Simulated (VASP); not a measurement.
Runs of VASP 6.6.1 on CoSn. The structure is that of space group P6/mmm (No. 191), or close to it. The cells are those of the table. 

```tsv
task	cell	cutoff (eV)	gap on the mesh (eV)	pressure (GPa)
relaxation of shape and atoms at fixed volume	relaxed from a = 5.400, b = 5.400, c = 4.313 Å, angles 90.0, 90.0, 120.0°, 6 atoms	600	none	-6.5
single point	a = 5.180, b = 5.180, c = 4.137 Å, angles 90.0, 90.0, 120.0°, 6 atoms	520	none	(a)
single point	a = 5.093, b = 5.093, c = 4.067 Å, angles 90.0, 90.0, 120.0°, 6 atoms	520	none	19.9
single point	a = 5.234, b = 5.234, c = 4.180 Å, angles 90.0, 90.0, 120.0°, 6 atoms	520	none	4.9
```

Alike in all rows: level PBE; potentials or basis VASP PAW PBE potentials, release 64 (Co, Sn_d); no spin polarisation; k mesh 12 × 12 × 8; smearing gaussian 0.1 eV.

Task: Fill in the values left out.

Result: (a) 9.8.

Caveats: spin-orbit coupling is left out, which moves the levels of the heavy elements; the run has no spin polarisation; the cell stands under pressure (at least some runs).

A k mesh can miss the band edges, and the runs leave out spin-orbit coupling on Sn.

A gap of «none» marks levels without a gap at the run's occupations.

Wall-clock times with 6 atoms in the input: PBE single point (3 runs), 3.9 to 4.4 min each on one MPI rank of AMD EPYC 9R45 (Zen 5); PBE cell relaxation, 6.7 min on one MPI rank of Intel Xeon Platinum 8375C (Ice Lake). Launch command: `mpirun -np 1 vasp_std > vasp.out`. Each time covers all that its run computed. The hosts were shared, so the times are rough.
